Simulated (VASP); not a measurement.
Input of a VASP 6.6.1 run:

The input INCAR:

```
PREC = Accurate
ENCUT = 500
EDIFF = 1E-7
ISMEAR = 0
SIGMA = 0.2
LREAL = F
LASPH = T
NELM = 120
ALGO = Normal
ISIF = 3
LWAVE = F
LCHARG = F
GGA = PE
IBRION = 2
NSW = 36
EDIFFG = -0.08
GGA_COMPAT = F
NELMIN = 4
```

File KPOINTS:

```
regular mesh
0
Gamma
  4 4 4
```

The input POSCAR:

```
Si4Ge
1.0
   -2.8836872400      2.8836872400      2.8836872400
    2.8836872400     -2.8836872400      2.8836872400
    2.8836872400      2.8836872400     -2.8836872400
Si Ge
4 1
Direct
    0.0000000000      0.6575005700      0.0000000000
    0.3424994300      0.3424994300      0.3424994300
    0.0000000000      0.0000000000      0.6575005700
    0.6575005700      0.0000000000      0.0000000000
    0.0000000000      0.0000000000      0.0000000000
```

Potentials or basis: VASP PAW PBE potentials, release 64 (Si, Ge_d).

Run with:

```console
$ cat potpaw_PBE.64/Si/POTCAR potpaw_PBE.64/Ge_d/POTCAR > POTCAR
$ mpirun -np 1 vasp_std > vasp.out
```

Problem. Predict the space group after relaxing (to 0.05 Å).

Solution. Im-3m (No. 229).

Problem. Predict the relaxed cell.

Solution. a = 4.971 Å, b = 4.971 Å, c = 4.971 Å, α = 109.47°, β = 109.47°, γ = 109.47°.

Problem. What does it give for the relaxed volume?

Solution. 18.92 Å³/atom.

Problem. Predict the band gap on the k mesh.

Solution. Zero (band 15 reaches 6.97 eV, above the bottom of band 16 at 4.26 eV).

Forces in eV/Å, atoms in the order of the input:
```
Si  -0.018  0.018 -0.018
Si   0.018  0.018  0.018
Si  -0.018 -0.018  0.018
Si   0.018 -0.018 -0.018
Ge   0.000  0.000  0.000
```

Caveat: the k points lie up to 0.39 Å⁻¹ apart in the final cell; the relaxation stopped at a loose force limit of 0.08 eV/Å, so its end isn't a converged minimum.

Time and hardware: the PBE cell relaxation behind this (5 atoms in its input) needed 1.9 min on one MPI rank of Intel Xeon 6975P-C (Granite Rapids). The host was shared, so the time is rough.
